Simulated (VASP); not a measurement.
Input of a VASP 6.6.1 run:

Contents of INCAR:

```
PREC = Accurate
ENCUT = 600
EDIFF = 1E-6
ISMEAR = 0
SIGMA = 0.02
LREAL = F
LASPH = T
NELM = 120
ALGO = Normal
ISIF = 2
LWAVE = F
LCHARG = F
NBANDS = 19
GGA_COMPAT = F
```

File KPOINTS:

```
Automatic mesh
0
Gamma
  6 6 6
```

Contents of POSCAR:

```
CaF2
1.0
   -0.0455166667      2.7082416667      2.7082416667
    2.7082416667     -0.0455166667      2.7082416667
    2.7082416667      2.7082416667     -0.0455166667
Ca F
1 2
Direct
    0.0000000000      0.0000000000      0.0000000000
    0.2500000000      0.2500000000      0.2500000000
    0.7500000000      0.7500000000      0.7500000000
```

Potentials or basis: VASP PAW LDA potentials, release 64 (Ca_sv, F).

Run with:

```bash
$ cat potpaw_LDA.64/Ca_sv/POTCAR potpaw_LDA.64/F/POTCAR > POTCAR
$ mpirun -np 1 vasp_std > vasp.out
```

Problem. What does it give for the band gap on the k mesh?

Solution. 6.91 eV (least direct gap 7.16 eV).

Problem. What does it give for the pressure?

Solution. -6.1 GPa.

Problem. Estimate the largest force.

Solution. 0.065 eV/Å.

Forces on the atoms (eV/Å):
```
Ca   0.000  0.000  0.000
F    0.037  0.037  0.037
F   -0.037 -0.037 -0.037
```

Caveat: the cell stands under tension. A k mesh can miss the band edges.

The LDA single point behind this (3 atoms in its input) took 37 s of wall time on one MPI rank of Intel Xeon 8259CL. The host was shared with other jobs, which can slow a run.
